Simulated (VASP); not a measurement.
# Sr (Fm-3m) in VASP: further runs

Sr is run at these levels: PBEsol; tasks: relaxation of cell and atoms, single point.

Program: VASP 6.6.1. These are calculated values, not measurements. Logs are shortened: lines on timing, memory, paths and dates and some standing lists are left out, and cuts for length are marked.

## Step 1: The cell of the first run

Symmetry: Fm-3m, No. 225, cubic system. Conventional cell: a = 4.692 Å, b = 4.692 Å, c = 4.692 Å, α = 90.00°, β = 90.00°, γ = 90.00°. Sr (site symmetry m-3m) has 12 Sr at 3.32 Å within 4.4 Å.

## Step 2: Relaxation of cell and atoms, PBEsol, target pressure 23 GPa, at which the enthalpy is minimised

Contents of INCAR:

```
PREC = Accurate ; ENCUT = 600
EDIFF = 1E-6 ; ISMEAR = -1
SIGMA = 0.05 ; LREAL = False
LASPH = True ; NELM = 80
ALGO = Normal ; ISIF = 3
LWAVE = False ; LCHARG = False
GGA = PS ; IBRION = 2
NSW = 32 ; EDIFFG = -0.005
PSTRESS = 230.0
```

Contents of KPOINTS:

```
regular mesh
0
Gamma
  14 14 14
```

Contents of POSCAR:

```
Sr
1.0
    0.0000000000      2.3460136286      2.3460136286
    2.3460136286      0.0000000000      2.3460136286
    2.3460136286      2.3460136286      0.0000000000
Sr
1
Direct
    0.0000000000      0.0000000000      0.0000000000
```

Potentials or basis: VASP PAW PBE potentials, release 64 (Sr_sv).

Command:

```sh
> cat potpaw_PBE.64/Sr_sv/POTCAR > POTCAR
> mpirun -np 1 vasp_std > vasp.out
```

OUTCAR:

```text
PREC = Accurate
   ENCUT = 600
   EDIFF = 1E-6
   ISMEAR = -1
   LREAL = False
   LASPH = True
   NELM = 80
   ISIF = 3
   GGA = PS
   IBRION = 2
   NSW = 32
   EDIFFG = -0.005
   PSTRESS = 230.0

 ion  position               nearest neighbor table
   1  0.000  0.000  0.000-

  LATTYP: Found a face centered cubic cell.
 ALAT       =     4.6920272572

  Lattice vectors:

 A1 = (   0.0000000000,   2.3460136286,   2.3460136286)
 A2 = (   2.3460136286,   0.0000000000,   2.3460136286)
 A3 = (   2.3460136286,   2.3460136286,   0.0000000000)

Analysis of symmetry for initial positions (statically):
=====================================================================
 Subroutine PRICEL returns:
 Original cell was already a primitive cell.

 Routine SETGRP: Setting up the symmetry group for a
 face centered cubic supercell.

 Subroutine GETGRP returns: Found 48 space group operations
 (whereof 48 operations were pure point group operations)
 out of a pool of 48 trial point group operations.

The static configuration has the point symmetry O_h .

Analysis of symmetry for dynamics (positions and initial velocities):
=====================================================================
 Subroutine PRICEL returns:
 Original cell was already a primitive cell.

 Routine SETGRP: Setting up the symmetry group for a
 face centered cubic supercell.

 Subroutine GETGRP returns: Found 48 space group operations
 (whereof 48 operations were pure point group operations)
 out of a pool of 48 trial point group operations.

The dynamic configuration has the point symmetry O_h .

 Subroutine INISYM returns: Found 48 space group operations
 (whereof 48 operations are pure point group operations),
 and found     1 'primitive' translations

----------------------------------------------------------------------------------------

                                     Primitive cell

  volume of cell :      25.8239

  direct lattice vectors                    reciprocal lattice vectors
     0.000000000  2.346013629  2.346013629    -0.213127492  0.213127492  0.213127492
     2.346013629  0.000000000  2.346013629     0.213127492 -0.213127492  0.213127492
     2.346013629  2.346013629  0.000000000     0.213127492  0.213127492 -0.213127492

  length of vectors
     3.317764291  3.317764291  3.317764291     0.369147644  0.369147644  0.369147644

  position of ions in fractional coordinates (direct lattice)
     0.000000000  0.000000000  0.000000000

  ion indices of the primitive-cell ions
   primitive index   ion index
                 1           1

----------------------------------------------------------------------------------------

 KPOINTS: regular mesh

Automatic generation of k-mesh.
 Grid dimensions read from file:
 generate k-points for:   14   14   14

 Generating k-lattice:

  Cartesian coordinates                     Fractional coordinates (reciprocal lattice)
    -0.015223392  0.015223392  0.015223392     0.071428571  0.000000000  0.000000000
     0.015223392 -0.015223392  0.015223392     0.000000000  0.071428571  0.000000000
     0.015223392  0.015223392 -0.015223392     0.000000000  0.000000000  0.071428571

  Length of vectors
     0.026367689  0.026367689  0.026367689

  Shift w.r.t. Gamma in fractional coordinates (k-lattice)
     0.000000000  0.000000000  0.000000000

 Subroutine IBZKPT returns following result:
 ===========================================

 Found    104 irreducible k-points:

 Following reciprocal coordinates:
            Coordinates               Weight
  0.000000  0.000000  0.000000      1.000000
  0.071429  0.000000  0.000000      8.000000
  0.142857  0.000000  0.000000      8.000000
  0.214286  0.000000  0.000000      8.000000
  0.285714  0.000000  0.000000      8.000000
  0.357143  0.000000  0.000000      8.000000
[... 16 lines left out ...]
  0.214286  0.142857  0.000000     24.000000
  0.285714  0.142857  0.000000     24.000000
 [... further k-points ...]
   k-points           NKPTS =    104   k-points in BZ     NKDIM =    104   number of bands    NBANDS=      9
   number of dos      NEDOS =    301   number of ions     NIONS =      1
   total plane-waves  NPLWV =  21952
   dimension x,y,z NGX =    28 NGY =   28 NGZ =   28
   dimension x,y,z NGXF=    56 NGYF=   56 NGZF=   56
   ions per type =               1
   NGX,Y,Z   is equivalent  to a cutoff of  14.03, 14.03, 14.03 a.u.
   NGXF,Y,Z  is equivalent  to a cutoff of  28.06, 28.06, 28.06 a.u.
 SYSTEM =  unknown system
   PREC   = accura    normal or accurate (medium, high low for compatibility)
   ISTART =      0    job   : 0-new  1-cont  2-samecut
   ICHARG =      2    charge: 1-file 2-atom 10-const
   ISPIN  =      1    spin polarized calculation?
   LNONCOLLINEAR =      F non collinear calculations
   LSORBIT =      F    spin-orbit coupling
   LASPH  =      T    aspherical Exc in radial PAW
   ENCUT  =  600.0 eV  44.10 Ry    6.64 a.u.   6.63  6.63  6.63*2*pi/ulx,y,z
   NELM   =     80;   NELMIN=  2; NELMDL= -5     # of ELM steps
   EDIFF  = 0.1E-05   stopping-criterion for ELM
   LREAL  =      F    real-space projection
   EDIFFG = -.5E-02   stopping-criterion for IOM
   NSW    =     32    number of steps for IOM
   IBRION =      2    ionic relax: 0-MD 1-quasi-New 2-CG
   NFREE  =      1    steps in history (QN), initial steepest desc. (CG)
   ISIF   =      3    stress and relaxation
   ISYM   =      2    0-nonsym 1-usesym 2-fastsym
   POTIM  = 0.5000    time-step for ionic-motion
   TEBEG  =    0.0;   TEEND  =   0.0 temperature during run
   PSTRESS=  230.0 pullay stress
   NELECT =      10.0000    total number of electrons
   NUPDOWN=      -1.0000    fix difference up-down
   EMIN   =  10.00;   EMAX   =-10.00  energy-range for DOS
   EFERMI =   0.00;   METHOD = LEGACY
   ISMEAR =    -1;   SIGMA  =   0.05  broadening in eV -4-tet -1-fermi 0-gaus
   EFERMI_NEDOS =   21; number of points for ismear=-14 and -15
   IALGO  =     38    algorithm
   IMIX   =      4    mixing-type and parameters
     AMIX     =   0.40;   BMIX     =  1.00
     AMIX_MAG =   1.60;   BMIX_MAG =  1.00
  volume/ion in A,a.u.               =      25.82       174.27
  Fermi-wavevector in a.u.,A,eV,Ry     =   1.193258  2.254930 19.372850  1.423864
  Thomas-Fermi vector in A             =   2.329277
   LORBIT       =      0    0 simple, 1 ext, 2 COOP (PROOUT), +10 PAW based schemes
   GGA     = PS    functional components
   LHFCALC =     F    Hartree Fock is set to
   AEXX    =    0.0000 exact exchange contribution
   IVDW    =     0    specifies the selected vdW correction
   LEPSILON=     F    determine dielectric tensor
   LRPA    =     F    only Hartree local field effects (RPA)
 conjugate gradient relaxation of ions
 non-spin polarized calculation
  energy-cutoff  :      600.00
  volume of cell :       25.82
 maximum number of plane-waves:       886
   NGX = 13   NGY = 13   NGZ = 13

--------------------------------------- Ionic step        1  -------------------------------------------

 number of electron      10.0000000 magnetization

 Free energy of the ion-electron system (eV)
  ---------------------------------------------------
  ext. energy  EPLUGINS =         0.00000000
  ---------------------------------------------------
  free energy    TOTEN  =        -0.60709617 eV

  energy without entropy =       -0.59806142  energy(sigma->0) =       -0.60257880

------------------------ aborting loop because EDIFF is reached ----------------------------------------

  FORCE on cell =-STRESS in cart. coord.  units (eV):
  Direction    XX          YY          ZZ          XY          YZ          ZX
  --------------------------------------------------------------------------------------
  -------------------------------------------------------------------------------------
  Total        3.7516211      3.7516211      3.7516211      0.0000000     -0.0000000      0.0000000
  in kB      232.7597949    232.7597949    232.7597949      0.0000000     -0.0000000      0.0000000
  external PRESSURE =       2.7597949 kB  Pullay stress =     230.0000000 kB

 VOLUME and BASIS-vectors are now :
 -----------------------------------------------------------------------------
  energy-cutoff  :      600.00
  volume of cell :       25.82
      direct lattice vectors                 reciprocal lattice vectors
     0.000000000  2.346013629  2.346013629    -0.213127492  0.213127492  0.213127492
     2.346013629  0.000000000  2.346013629     0.213127492 -0.213127492  0.213127492
     2.346013629  2.346013629  0.000000000     0.213127492  0.213127492 -0.213127492
[... 44 lines left out ...]
  FREE ENERGIE OF THE ION-ELECTRON SYSTEM (eV)
  ---------------------------------------------------
  free  energy   TOTEN  =        -0.6310814501 eV

  energy  without entropy=       -0.6221001995  energy(sigma->0) =       -0.62659082

  enthalpy is  TOTEN    =         3.0999745256 eV   P V=        3.7310559756

--------------------------------------- Ionic step        3  -------------------------------------------

 number of electron      10.0000000 magnetization

 Free energy of the ion-electron system (eV)
  ---------------------------------------------------
  ext. energy  EPLUGINS =         0.00000000
  ---------------------------------------------------
  free energy    TOTEN  =        -0.62281993 eV

  energy without entropy =       -0.61381537  energy(sigma->0) =       -0.61831765

 E-fermi :   4.7211     XC(G=0): -10.2134

 val. band max:        4.7023045992   @ k =  -0.2143   0.2857   0.0714
 cond. band min:       4.7359415801   @ k =   0.5000   0.3571   0.0714
 fundamental gap:      0.0336369809
 Fermi energy:         4.7210765610

 k-point     1 :       0.0000    0.0000    0.0000
  band No.  band energies     occupation
      1     -30.8113      2.00000
      2     -11.8925      2.00000
      3     -11.8925      2.00000
      4     -11.8925      2.00000
      5       0.7348      2.00000
      6       7.9069      0.00000
      7       7.9069      0.00000
      8       7.9069      0.00000
      9      11.1131      0.00000

 k-point     2 :       0.0714    0.0000    0.0000
  band No.  band energies     occupation
      1     -30.7955      2.00000
      2     -12.0086      2.00000
      3     -11.9047      2.00000
      4     -11.9047      2.00000
      5       0.9328      2.00000
      6       7.6675      0.00000
      7       7.9976      0.00000
      8       7.9976      0.00000
      9      10.9604      0.00000
[... 253 lines left out ...]
 k-point    24 :       0.2857    0.1429    0.0000
  band No.  band energies     occupation
      1     -30.6185      2.00000
      2     -12.9468      2.00000
      3     -12.1543      2.00000
      4     -12.1387      2.00000
      5       2.9344      2.00000
      6       5.9809      0.00000
      7       7.7354      0.00000
      8       8.8873      0.00000
      9      10.0873      0.00000

 [... further k-points ...]

------------------------ aborting loop because EDIFF is reached ----------------------------------------

  FORCE on cell =-STRESS in cart. coord.  units (eV):
  Direction    XX          YY          ZZ          XY          YZ          ZX
  --------------------------------------------------------------------------------------
  -------------------------------------------------------------------------------------
  Total        3.7242561      3.7242561      3.7242561     -0.0000000      0.0000000     -0.0000000
  in kB      230.0915536    230.0915536    230.0915536     -0.0000000      0.0000000     -0.0000000
  external PRESSURE =       0.0915536 kB  Pullay stress =     230.0000000 kB

 VOLUME and BASIS-vectors are now :
 -----------------------------------------------------------------------------
  energy-cutoff  :      600.00
  volume of cell :       25.93
      direct lattice vectors                 reciprocal lattice vectors
     0.000000000  2.349307239  2.349307239    -0.212828698  0.212828698  0.212828698
     2.349307239 -0.000000000  2.349307239     0.212828698 -0.212828698  0.212828698
     2.349307239  2.349307239  0.000000000     0.212828698  0.212828698 -0.212828698

 POSITION                                       TOTAL-FORCE (eV/Angst)
 -----------------------------------------------------------------------------------
      0.00000      0.00000      0.00000         0.000000      0.000000      0.000000
 -----------------------------------------------------------------------------------
    total drift:                               -0.000000     -0.000000     -0.000000

  FREE ENERGIE OF THE ION-ELECTRON SYSTEM (eV)
  ---------------------------------------------------
  free  energy   TOTEN  =        -0.6228199334 eV

  energy  without entropy=       -0.6138153686  energy(sigma->0) =       -0.61831765

  enthalpy is  TOTEN    =         3.0999543062 eV   P V=        3.7227742396

 reached required accuracy - stopping structural energy minimisation
```

Run time: 39 s. Hardware: 1 thread of Intel Xeon 8481C, shared host; peak memory 0.18 GiB.

Results:

```
Free energy                                                : -0.6228 eV
Relaxed volume                                             : 25.93 Å³/atom
Relaxed cell                                               : a = 3.322 Å, b = 3.322 Å, c = 3.322 Å, α = 60.00°, β = 60.00°, γ = 60.00°
Space group after relaxing (to 0.1 Å)                      : Fm-3m (No. 225)
Energy change on relaxing (the run minimises the enthalpy) : -15.7 meV/atom
Ionic steps                                                : 3
Pressure after relaxing                                    : 23.0 GPa
Band gap on the k mesh                                     : zero (bands 5 and 6 overlap by 1.09 eV)
```

Step by step:
```
step  energy change (eV)  largest force (eV/Å)  pressure (GPa)  volume (Å³)
   1              0.0000                0.0000           23.28        25.82
   2             -0.0240                0.0000           22.88        25.99
   3             -0.0157                0.0000           23.01        25.93
```

Final structure:
```yaml
crystal:
  lattice:
    - [0.00000, 2.34931, 2.34931]
    - [2.34931, 0.00000, 2.34931]
    - [2.34931, 2.34931, 0.00000]
  atoms:
    - { symbol: Sr, position: [0.00000, 0.00000, 0.00000] }
```

Caveat: the cell is relaxed towards a set pressure, so the run minimises the enthalpy, not the energy; the PAW data sets were made with another functional, which shifts forces and pressure a little.

## Step 3: Relaxation of cell and atoms, PBEsol, target pressure 23 GPa, at which the enthalpy is minimised

This run uses another cell than the first one, of 25.75 Å³/atom.

Contents of INCAR:

```
SYSTEM = Sr
PREC     = Accurate       ! precision mode
ENCUT    = 600            ! plane-wave cutoff, eV
EDIFF    = 1E-6           ! SCF threshold, eV
ISMEAR   = -1             ! smearing method
SIGMA    = 0.05           ! smearing width, eV
LREAL    = .False.        ! projectors in reciprocal space
LASPH    = .True.         ! aspherical terms in the spheres
NELM     = 60             ! most SCF steps
ALGO     = Normal         ! electronic algorithm
ISIF     = 3              ! what is computed and relaxed
LWAVE    = .False.        ! write WAVECAR
LCHARG   = .False.        ! write CHGCAR
GGA      = PS             ! functional
IBRION   = 2              ! ionic algorithm
NSW      = 60             ! ionic steps
EDIFFG   = -0.005         ! ionic threshold
PSTRESS  = 230.0
```

Contents of KPOINTS:

```
regular mesh
0
Gamma
  14 14 14
  0 0 0
```

Contents of POSCAR:

```
Sr
1.0
    0.0000000000      2.3438075249      2.3438075249
    2.3438075249      0.0000000000      2.3438075249
    2.3438075249      2.3438075249      0.0000000000
Sr
1
Direct
    0.0000000000      0.0000000000      0.0000000000
```

Potentials or basis: VASP PAW PBE potentials, release 64 (Sr_sv).

Command:

```sh
> cat potpaw_PBE.64/Sr_sv/POTCAR > POTCAR
> mpirun -np 1 vasp_std > vasp.out
```

It took 44 s on 1 thread of Intel Xeon 8481C, shared host; peak memory 0.18 GiB.

The run converged. Its results:

| Item | Value |
| --- | --- |
| Free energy | -0.6229 eV |
| Relaxed volume | 25.93 Å³/atom |
| Relaxed cell | a = 3.322 Å, b = 3.322 Å, c = 3.322 Å, α = 60.00°, β = 60.00°, γ = 60.00° |
| Space group after relaxing (to 0.1 Å) | Fm-3m (No. 225) |
| Energy change on relaxing (the run minimises the enthalpy) | -26.4 meV/atom |
| Ionic steps | 3 |
| Pressure after relaxing | 23.0 GPa |
| Band gap on the k mesh | zero (bands 5 and 6 overlap by 1.09 eV) |

The path:
| step | energy change (eV) | largest force (eV/Å) | pressure (GPa) | volume (Å³) |
| --- | --- | --- | --- | --- |
| 1 | 0.0000 | 0.0000 | 23.44 | 25.75 |
| 2 | -0.0378 | 0.0000 | 22.84 | 26.01 |
| 3 | -0.0264 | 0.0000 | 23.01 | 25.93 |

Final structure:
```
CELL_PARAMETERS angstrom
0.00000 2.34932 2.34932
2.34932 0.00000 2.34932
2.34932 2.34932 0.00000
ATOMIC_POSITIONS crystal
Sr 0.00000 0.00000 0.00000
```

Levels at points of the mesh, in eV from the Fermi level:
```
           k point  band 2  band 3  band 4  band 5  band 6  band 7  band 8  band 9
(0.00, 0.00, 0.00)  -16.61  -16.61  -16.61   -3.99    3.19    3.19    3.19    6.39
(0.50, 0.00, 0.00)  -18.61  -16.85  -16.85   -1.50    2.82    2.82    2.94    8.81
(0.50, 0.50, 0.00)  -18.45  -17.29  -17.29   -1.90   -0.74    5.04    8.88    9.58
```

Caveat: the cell is relaxed towards a set pressure, so the run minimises the enthalpy, not the energy; the PAW data sets were made with another functional, which shifts forces and pressure a little.

## Step 4: Single point, PBEsol

Contents of INCAR:

```
SYSTEM = Sr
ALGO = Normal
EDIFF = 1E-7
ENCUT = 520
GGA = PS
ISIF = 2
ISMEAR = -1
LASPH = .True.
LCHARG = .False.
LREAL = .False.
LWAVE = .False.
NBANDS = 11
NELM = 80
PREC = Accurate
SIGMA = 0.05
```

Contents of KPOINTS:

```
k-points
0
Gamma
  14 14 14
  0 0 0
```

Contents of POSCAR:

```
Sr
1.0
    0.0000000000      2.3460136286      2.3460136286
    2.3460136286      0.0000000000      2.3460136286
    2.3460136286      2.3460136286      0.0000000000
Sr
1
Direct
    0.0000000000      0.0000000000      0.0000000000
```

Command:

```sh
> cat potpaw_PBE.64/Sr_sv/POTCAR > POTCAR
> mpirun -np 1 vasp_std > vasp.out
```

Wall time 42 s (1 thread of Intel Xeon 8481C, shared host); peak memory 0.18 GiB.

Results (log left out):

* Free energy: -0.6071 eV
* Pressure: 23.2 GPa
* Band gap on the k mesh: zero (bands 5 and 6 overlap by 1.11 eV)

Levels at points of the mesh, in eV from the Fermi level:
| k point | band 1 | band 2 | band 3 | band 4 | band 5 | band 6 | band 7 | band 8 | band 9 | band 10 |
| --- | --- | --- | --- | --- | --- | --- | --- | --- | --- | --- |
| (0.00, 0.00, 0.00) | -35.53 | -16.60 | -16.60 | -16.60 | -3.98 | 3.19 | 3.19 | 3.19 | 6.41 | 6.41 |
| (0.50, 0.00, 0.00) | -35.20 | -18.62 | -16.84 | -16.84 | -1.50 | 2.83 | 2.83 | 2.97 | 8.84 | 8.84 |
| (0.50, 0.50, 0.00) | -35.09 | -18.46 | -17.29 | -17.29 | -1.91 | -0.75 | 5.08 | 8.91 | 9.61 | 9.61 |

Caveat: the cell stands under pressure; the PAW data sets were made with another functional, which shifts forces and pressure a little.

## Step 5: Summary

```csv
task,cell,cutoff (eV),gap on the mesh (eV),pressure (GPa)
relaxation of cell and atoms,"relaxed to 23 GPa from a = 3.318 Å, angles 60.0°, 1 atom",600,none,23.0
relaxation of cell and atoms,"relaxed to 23 GPa from a = 3.315 Å, angles 60.0°, 1 atom",600,none,23.0
single point,"a = 3.318 Å, angles 60.0°, 1 atom",520,none,23.2
```

Alike in all rows: level PBEsol; potentials or basis VASP PAW PBE potentials, release 64 (Sr_sv); no spin polarisation; k mesh 14 × 14 × 14; smearing fermi-dirac 0.05 eV.

Caveats: the PAW data sets were made with another functional, which shifts forces and pressure a little; the cell is relaxed towards a set pressure, so the run minimises the enthalpy, not the energy (at least some runs); the cell stands under pressure (at least some runs).

Absolute energies hang on the potentials; compare differences alone.

The gap in the log of VASP goes by the Fermi energy; the results here count the filled bands.